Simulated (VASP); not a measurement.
A run of VASP 6.6.1 is set up as follows.

Contents of INCAR:

```
SYSTEM = KSi54
PREC = Accurate
ENCUT = 520
EDIFF = 1E-6
ISMEAR = 0
SIGMA = 0.02
LREAL = Auto
LASPH = .True.
NELM = 80
ALGO = Normal
ISIF = 2
LWAVE = .False.
LCHARG = .True.
GGA = PE
LELF = .True.
LVHAR = .True.
NBANDS = 146
NELECT = 224.0
LUSENCCL = .False.
```

KPOINTS

```
Automatic mesh
0
Gamma
  2 2 2
  0 0 0
```

POSCAR

```
KSi54
1.0
    8.2051406440      0.0000000000      8.2051406440
    8.2051406440      8.2051406440      0.0000000000
    0.0000000000      8.2051406440      8.2051406440
Si K
54 1
Direct
    0.2542774208      0.2542657208      0.2541436022
    0.2542777864      0.5706440880      0.2541383616
    0.2559004277      0.9108742098      0.2556878780
    0.5706005787      0.2542857083      0.2541627366
    0.5833330235      0.5833297329      0.2508044151
    0.5833143157      0.9158796084      0.2508214166
    0.9108541004      0.2558480215      0.2557438185
    0.9158821678      0.5833183376      0.2508033792
    0.9108484332      0.9108892613      0.2556750202
    0.2542893645      0.2542759583      0.5704854070
    0.2508975275      0.5833485016      0.5832165112
    0.2509231212      0.9158779631      0.5831994487
    0.5833252844      0.2509515789      0.5831919534
    0.5833692203      0.5833634922      0.5832388143
    0.5833333891      0.9158740631      0.5832057862
    0.9158811928      0.2509495071      0.5831813503
    0.9158820459      0.5833446625      0.5832125502
    0.9166665541      0.9167090884      0.5832837251
    0.2559173683      0.2558108497      0.9107323475
    0.2509145290      0.5833294282      0.9157555399
    0.2558418668      0.9108818269      0.9107343584
    0.5833071251      0.2509584039      0.9157566367
    0.5833337547      0.5833368016      0.9157517008
    0.5835153482      0.9166632025      0.9165181715
    0.9108511754      0.2557981747      0.9107468506
    0.9166837384      0.5833778125      0.9165811198
    0.9166147573      0.9166468104      0.9165028762
    0.1737970818      0.1737653944      0.1736396196
    0.1652500620      0.5014709898      0.1651237997
    0.1737749616      0.8121614594      0.1735905650
    0.5014727570      0.1652491479      0.1651292231
    0.5014947554      0.5014949991      0.1651163653
    0.5029573141      0.8320068840      0.1663472400
    0.8120931486      0.1737684413      0.1736440071
    0.8320121246      0.5028984485      0.1664098837
    0.8320173652      0.8319990840      0.1663343213
    0.1652495745      0.1652437245      0.5013463118
    0.1652414089      0.5015003616      0.5013644712
    0.1664969632      0.8320347324      0.5027606691
    0.5015019460      0.1652361683      0.5013692243
    0.5001785683      0.5002370682      0.5000891122
    0.5002055026      0.8328225921      0.5001017872
    0.8320026793      0.1665375475      0.5027896753
    0.8328369124      0.5002338385      0.5000874669
    0.8320416183      0.8320356465      0.5027536613
    0.1737887944      0.1737312694      0.8119955268
    0.1665132944      0.5028814470      0.8319028638
    0.1664497977      0.8320272980      0.8319034732
    0.5029672469      0.1664911132      0.8318673983
    0.5001976417      0.5002396885      0.8327012658
    0.5029198376      0.8320357074      0.8319104201
    0.8320028621      0.1664769148      0.8318609998
    0.8320361949      0.5028752314      0.8319037170
    0.8334091756      0.8332807196      0.8331850478
    0.0833375112      0.0833900392      0.0832351363
```

Potentials or basis: VASP PAW PBE potentials, release 64 (Si, K_sv).

Command:

```bash
$ cat potpaw_PBE.64/Si/POTCAR potpaw_PBE.64/K_sv/POTCAR > POTCAR
$ mpirun -np 1 vasp_std > vasp.out
```

(1) Estimate the largest force.

## Answers

(1) 0.032 eV/Å.

Caveat: the cell carries a net charge on a neutralising background, which shifts energy and pressure.

The PBE single point behind this (55 atoms in its input) took 5.3 min of wall time on one NVIDIA H100 GPU, with one MPI rank of AMD EPYC 7R13 (Zen 3). The host and GPU were shared, so the time is rough.
